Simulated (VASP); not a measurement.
Crystal: Cd3Fe.

```
Cd Fe
1.0
     0.00000    3.36205    3.36205
     3.36205    0.00000    3.36205
     3.36205    3.36205    0.00000
Cd Fe
3 1
Direct
  0.25000 0.25000 0.25000
  0.75000 0.75000 0.75000
  0.50000 0.50000 0.50000
  0.00000 0.00000 0.00000
```

Base run:

* Program: VASP 6.6.1
* Functional: PBE
* Potentials or basis: VASP PAW PBE potentials, release 64 (Cd, Fe)
* Cutoff: 520 eV
* k mesh: 12 × 12 × 12
* Occupations: gaussian, width 0.1 eV
* Spin: no spin polarisation

Its results: band gap on the k mesh zero (bands 22 and 23 overlap by 2.70 eV); pressure -3.2 GPa.

Task: The run is repeated on the same cell with these changes: functional from PBE to r2SCAN; further incar settings from ALGO = Fast; EDIFF = 1e-07; NBANDS = 30 to ALGO = Normal; EDIFF = 1e-06; NBANDS = 30. What comes out?

Result: Band gap on the k mesh zero (bands 22 and 23 overlap by 2.95 eV); pressure -6.3 GPa.

Caveats: the cell stands under tension; the run has no spin polarisation; the PAW data sets were made with another functional, which shifts forces and pressure a little (at least some runs).

Wall times with 4 atoms in the input: PBE single point, 5.5 min; r2SCAN single point, 15 min. They ran on one MPI rank of Intel Xeon 8259CL. Launch command: `mpirun -np 1 vasp_std > vasp.out`. The times give a sense of scale, and aren't a controlled comparison. The hosts were shared, so the times are rough.
